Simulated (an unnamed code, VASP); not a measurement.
## CuI in VASP and in the unnamed code

```
CELL_PARAMETERS angstrom
0.00000 3.03150 3.03150
3.03150 0.00000 3.03150
3.03150 3.03150 0.00000
ATOMIC_POSITIONS crystal
I 0.00000 0.00000 0.00000
Cu 0.75000 0.75000 0.75000
```

Alike in both runs: task single point; functional PBEsol; k mesh 8 × 8 × 8; occupations fermi-dirac, width 0.05 eV; non-collinear spin, spin-orbit coupling.

|  | VASP | unnamed code |
| --- | --- | --- |
| version | VASP 6.6.1 | unnamed code |
| potentials or method | VASP PAW PBE potentials, release 64 (I, Cu) | unnamed-code PAW |
| plane-wave cutoff (eV) | 520 | 420 |
| valence electrons in the cell | 18 | 36 |

|  | VASP | unnamed code | unnamed code less VASP |
| --- | --- | --- | --- |
| pressure (GPa) | -2.4 | -2.5 | -0.12 |

VASP's potentials were made for PBE, not for PBEsol. The functional is the same, so the differences come from potentials, cutoffs and numerics. VASP's potentials hold 18 valence electrons a cell and the unnamed code's 36, so a difference there can come from the potentials and not from the codes.

Time and hardware:

- unnamed code: 11 s of wall time on 2 threads of an Arm Neoverse V1, started by `dft run input.yaml --threads 2 --pin off --max-ram 5120MiB --backend cpu --events-out ev --progress --plain --runs-dir out`.

Each run was timed once on a host shared with other jobs, which can slow it. A run may also have computed things that aren't shown. The unnamed code was a development build.
